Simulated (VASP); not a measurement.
# TmI4 (P6_3/mmc) in VASP: relaxation of cell and atoms with PBE

Aim: the relaxation of cell and atoms of TmI4 with PBE.

All numbers are computed with VASP 6.6.1; they aren't measurements. Logs are shortened: lines on timing, memory, paths and dates and some standing lists are left out, and cuts for length are marked.

### Step 1. The cell of the first run

It takes space group P6_3/mmc (No. 194, hexagonal). The conventional cell has a = 6.247 Å, b = 6.247 Å, c = 11.754 Å, α = 90.00°, β = 90.00°, γ = 120.00°. Within 4.5 Å of Tm (site symmetry -6m2) lie 9 I at 3.45 to 3.61 Å. I (site symmetry 2/m) has 6 I at 3.12 to 3.45 Å and 2 Tm at 3.45 Å within 4.1 Å. Within 4.5 Å of I (site symmetry -6m2) lie 6 I at 3.45 Å and 3 Tm at 3.61 Å.

The cell was built from a structure type or drawn by symmetry, and may not be a known phase.

### Step 2. Relaxation of cell and atoms, PBE

Input file INCAR:

```
SYSTEM = TmI4
PREC     = Accurate       ! precision mode
ENCUT    = 500            ! plane-wave cutoff, eV
EDIFF    = 1E-7           ! SCF threshold, eV
ISMEAR   = 0              ! smearing method
SIGMA    = 0.2            ! smearing width, eV
LREAL    = .FALSE.        ! projectors in reciprocal space
LASPH    = .TRUE.         ! aspherical terms in the spheres
NELM     = 200            ! most SCF steps
ALGO     = Normal         ! electronic algorithm
ISIF     = 3              ! what is computed and relaxed
LWAVE    = .FALSE.        ! write WAVECAR
LCHARG   = .FALSE.        ! write CHGCAR
GGA      = PE             ! functional
IBRION   = 2              ! ionic algorithm
NSW      = 36             ! ionic steps
EDIFFG   = -0.08          ! ionic threshold
GGA_COMPAT= .FALSE.      
NELMIN   = 4            
LMAXMIX  = 6              ! l up to which the mixer works
```

Input file KPOINTS:

```
regular mesh
0
G
  3 3 2
  0 0 0
```

Input file POSCAR:

```
TmI4
1.0
    6.2466348500      0.0000000000      0.0000000000
   -3.1233174200      5.4097444600      0.0000000000
    0.0000000000      0.0000000000     11.7542493200
Tm I
2 8
Direct
    0.3333333300      0.6666666700      0.2500000000
    0.6666666700      0.3333333300      0.7500000000
    0.5000000000      0.0000000000      0.0000000000
    0.0000000000      0.5000000000      0.0000000000
    0.5000000000      0.5000000000      0.0000000000
    0.5000000000      0.0000000000      0.5000000000
    0.0000000000      0.5000000000      0.5000000000
    0.5000000000      0.5000000000      0.5000000000
    0.3333333300      0.6666666700      0.7500000000
    0.6666666700      0.3333333300      0.2500000000
```

Potentials or basis: VASP PAW PBE potentials, release 64 (Tm_3, I), 4f in core.

On the command line:

```console
cat potpaw_PBE.64/Tm_3/POTCAR potpaw_PBE.64/I/POTCAR > POTCAR
mpirun -np 1 vasp_std > vasp.out
```

OUTCAR:

```text
SYSTEM = TmI4
   PREC = Accurate
   ENCUT = 500
   EDIFF = 1E-7
   ISMEAR = 0
   LREAL = .FALSE.
   LASPH = .TRUE.
   NELM = 200
   ISIF = 3
   GGA = PE
   IBRION = 2
   NSW = 36
   EDIFFG = -0.08
   NELMIN = 4

 ion  position               nearest neighbor table
   1  0.333  0.667  0.250-   3 3.45   6 3.45   4 3.45   7 3.45   5 3.45   8 3.45  10 3.61  10 3.61
                            10 3.61
   2  0.667  0.333  0.750-   3 3.45   6 3.45   4 3.45   7 3.45   5 3.45   8 3.45   9 3.61   9 3.61
                             9 3.61
   3  0.500  0.000  0.000-   5 3.12   5 3.12   4 3.12   4 3.12   9 3.45  10 3.45   1 3.45   2 3.45
[... 11 lines left out ...]
   9  0.333  0.667  0.750-   3 3.45   6 3.45   4 3.45   7 3.45   5 3.45   8 3.45   2 3.61   2 3.61
                             2 3.61
  10  0.667  0.333  0.250-   3 3.45   6 3.45   4 3.45   7 3.45   5 3.45   8 3.45   1 3.61   1 3.61
                             1 3.61

  LATTYP: Found a hexagonal cell.
 ALAT       =     6.2466348500
 C/A-ratio  =     1.8816930399

  Lattice vectors:

 A1 = (   6.2466348500,   0.0000000000,   0.0000000000)
 A2 = (  -3.1233174200,   5.4097444600,   0.0000000000)
 A3 = (   0.0000000000,   0.0000000000,  11.7542493200)

Analysis of symmetry for initial positions (statically):
=====================================================================
 Subroutine PRICEL returns:
 Original cell was already a primitive cell.

 Routine SETGRP: Setting up the symmetry group for a
 hexagonal supercell.

 Subroutine GETGRP returns: Found 24 space group operations
 (whereof 12 operations were pure point group operations)
 out of a pool of 24 trial point group operations.

The static configuration has the point symmetry D_3d.
 The point group associated with its full space group is D_6h.

Analysis of symmetry for dynamics (positions and initial velocities):
=====================================================================
 Subroutine PRICEL returns:
 Original cell was already a primitive cell.

 Routine SETGRP: Setting up the symmetry group for a
 hexagonal supercell.

 Subroutine GETGRP returns: Found 24 space group operations
 (whereof 12 operations were pure point group operations)
 out of a pool of 24 trial point group operations.

The dynamic configuration has the point symmetry D_3d.
 The point group associated with its full space group is D_6h.

 Subroutine INISYM returns: Found 24 space group operations
 (whereof 12 operations are pure point group operations),
 and found     1 'primitive' translations
[... 80 lines left out ...]
   NGX,Y,Z   is equivalent  to a cutoff of  12.77, 12.77, 12.73 a.u.
   NGXF,Y,Z  is equivalent  to a cutoff of  25.55, 25.55, 25.46 a.u.
 SYSTEM =  TmI4
   PREC   = accura    normal or accurate (medium, high low for compatibility)
   ISTART =      0    job   : 0-new  1-cont  2-samecut
   ICHARG =      2    charge: 1-file 2-atom 10-const
   ISPIN  =      1    spin polarized calculation?
   LNONCOLLINEAR =      F non collinear calculations
   LSORBIT =      F    spin-orbit coupling
   LASPH  =      T    aspherical Exc in radial PAW
   ENCUT  =  500.0 eV  36.75 Ry    6.06 a.u.  11.39 11.39 21.43*2*pi/ulx,y,z
   NELM   =    200;   NELMIN=  4; NELMDL= -5     # of ELM steps
   EDIFF  = 0.1E-06   stopping-criterion for ELM
   LREAL  =      F    real-space projection
   EDIFFG = -.8E-01   stopping-criterion for IOM
   NSW    =     36    number of steps for IOM
   IBRION =      2    ionic relax: 0-MD 1-quasi-New 2-CG
   NFREE  =      1    steps in history (QN), initial steepest desc. (CG)
   ISIF   =      3    stress and relaxation
   ISYM   =      2    0-nonsym 1-usesym 2-fastsym
   POTIM  = 0.5000    time-step for ionic-motion
   TEBEG  =    0.0;   TEEND  =   0.0 temperature during run
   PSTRESS=    0.0 pullay stress
   NELECT =      74.0000    total number of electrons
   NUPDOWN=      -1.0000    fix difference up-down
   EMIN   =  10.00;   EMAX   =-10.00  energy-range for DOS
   EFERMI =   0.00;   METHOD = LEGACY
   ISMEAR =     0;   SIGMA  =   0.20  broadening in eV -4-tet -1-fermi 0-gaus
   EFERMI_NEDOS =   21; number of points for ismear=-14 and -15
   IALGO  =     38    algorithm
   IMIX   =      4    mixing-type and parameters
     AMIX     =   0.40;   BMIX     =  1.00
     AMIX_MAG =   1.60;   BMIX_MAG =  1.00
  volume/ion in A,a.u.               =      39.72       268.05
  Fermi-wavevector in a.u.,A,eV,Ry     =   0.935003  1.766899 11.894619  0.874230
  Thomas-Fermi vector in A             =   2.061865
   LORBIT       =      0    0 simple, 1 ext, 2 COOP (PROOUT), +10 PAW based schemes
   GGA     = PE    functional components
   LHFCALC =     F    Hartree Fock is set to
   AEXX    =    0.0000 exact exchange contribution
   IVDW    =     0    specifies the selected vdW correction
   LEPSILON=     F    determine dielectric tensor
   LRPA    =     F    only Hartree local field effects (RPA)
 conjugate gradient relaxation of ions
 non-spin polarized calculation
 Gauss-broadening in eV      SIGMA  =   0.20
  energy-cutoff  :      500.00
  volume of cell :      397.21
 maximum number of plane-waves:     10123
 NGX is ok and might be reduce to    48
   NGX = 23   NGY = 23   NGZ = 43

--------------------------------------- Ionic step        1  -------------------------------------------

 number of electron      73.9999997 magnetization

 Free energy of the ion-electron system (eV)
  ---------------------------------------------------
  ext. energy  EPLUGINS =         0.00000000
  ---------------------------------------------------
  free energy    TOTEN  =       -19.40768041 eV

  energy without entropy =      -19.29475981  energy(sigma->0) =      -19.35122011

------------------------ aborting loop because EDIFF is reached ----------------------------------------

  FORCE on cell =-STRESS in cart. coord.  units (eV):
  Direction    XX          YY          ZZ          XY          YZ          ZX
  --------------------------------------------------------------------------------------
  -------------------------------------------------------------------------------------
  Total       11.1945588     11.1945588     16.9969361      0.0000000      0.0000000     -0.0000000
  in kB       45.1543708     45.1543706     68.5588391      0.0000000      0.0000000     -0.0000000
  external PRESSURE =      52.9558602 kB  Pullay stress =       0.0000000 kB
[... 163 lines left out ...]
--------------------------------------- Ionic step        5  -------------------------------------------

 number of electron      73.9999999 magnetization

 Free energy of the ion-electron system (eV)
  ---------------------------------------------------
  ext. energy  EPLUGINS =         0.00000000
  ---------------------------------------------------
  free energy    TOTEN  =       -20.50990081 eV

  energy without entropy =      -20.40409023  energy(sigma->0) =      -20.45699552

 E-fermi :   2.9440     XC(G=0):  -7.4409

 val. band max:        2.8602604950   @ k =   0.0000   0.0000   0.0000
 cond. band min:       2.9841252942   @ k =   0.3333  -0.0000   0.5000
 fundamental gap:      0.1238647992
 Fermi energy:         2.9440039135

 k-point     1 :       0.0000    0.0000    0.0000
  band No.  band energies     occupation
      1     -25.7158      2.00000
      2     -25.7158      2.00000
      3     -25.7158      2.00000
      4     -25.7158      2.00000
      5     -25.6196      2.00000
      6     -25.6195      2.00000
[... 308 lines left out ...]
  FREE ENERGIE OF THE ION-ELECTRON SYSTEM (eV)
  ---------------------------------------------------
  free  energy   TOTEN  =       -20.5099008109 eV

  energy  without entropy=      -20.4040902327  energy(sigma->0) =      -20.45699552

 reached required accuracy - stopping structural energy minimisation
```

OSZICAR:

```text
N       E                     dE             d eps       ncg     rms          rms(c)
DAV:   1     0.667274807901E+03    0.66727E+03   -0.26836E+04   536   0.137E+03
DAV:   2     0.826889233469E+02   -0.58459E+03   -0.57490E+03   700   0.406E+02
DAV:   3    -0.109753308029E+02   -0.93664E+02   -0.90118E+02   824   0.115E+02
[... 67 lines left out ...]
DAV:   6    -0.205098978012E+02    0.89619E-05   -0.12524E-04   744   0.389E-02    0.211E-02
DAV:   7    -0.205098993227E+02   -0.15215E-05   -0.11854E-05   708   0.140E-02    0.217E-02
DAV:   8    -0.205099000833E+02   -0.76064E-06   -0.78176E-06   700   0.101E-02    0.920E-03
DAV:   9    -0.205099007387E+02   -0.65536E-06   -0.22524E-06   688   0.605E-03    0.382E-03
DAV:  10    -0.205099008109E+02   -0.72175E-07   -0.22271E-07   464   0.246E-03
   5 F= -.20509901E+02 E0= -.20456996E+02  d E =-.106912E-01
```

Run time: 10 min. Hardware: 1 thread of Intel Xeon Platinum 8375C at 2.90GHz (Ice Lake), shared host; peak memory 0.55 GiB.

Results:

| Property | Result |
| --- | --- |
| Free energy | -20.5099 eV |
| Relaxed volume | 47.20 Å³/atom |
| Relaxed cell | a = 6.541 Å, b = 6.541 Å, c = 12.740 Å, α = 90.00°, β = 90.00°, γ = 120.00° |
| Space group after relaxing (to 0.1 Å) | P6_3/mmc (No. 194) |
| Energy gained by relaxing | 110.2 meV/atom |
| Ionic steps | 5 |
| Pressure after relaxing | -0.1 GPa |
| Band gap on the k mesh | zero (bands 37 and 38 overlap by 1.34 eV) |

Step by step:
```
step  energy change (eV)  largest force (eV/Å)  pressure (GPa)  volume (Å³)
   1              0.0000                0.0000            5.30       397.21
   2             -1.0872                0.0000           -0.31       477.45
   3             -1.0917                0.0000           -0.05       471.33
   4             -1.0915                0.0000           -0.11       472.90
   5             -1.1022                0.0000           -0.08       472.03
```

Final structure:
```
Tm I
1.0
     6.54082    0.00000    0.00000
    -3.27041    5.66451    0.00000
     0.00000    0.00000   12.74004
Tm I
2 8
Direct
  0.33333 0.66667 0.25000
  0.66667 0.33333 0.75000
  0.50000 0.00000 0.00000
  0.00000 0.50000 0.00000
  0.50000 0.50000 0.00000
  0.50000 0.00000 0.50000
  0.00000 0.50000 0.50000
  0.50000 0.50000 0.50000
  0.33333 0.66667 0.75000
  0.66667 0.33333 0.25000
```

Caveat: the k points lie up to 0.37 Å⁻¹ apart in the final cell, too coarse for converged energies and pressures of a metal; the volume moved by over 15 % at a fixed basis, so the end points are rough; spin-orbit coupling is left out, which moves the levels of the heavy elements; the 4f electrons are frozen in the core, so they carry no moment and show no levels; the run has no spin polarisation.
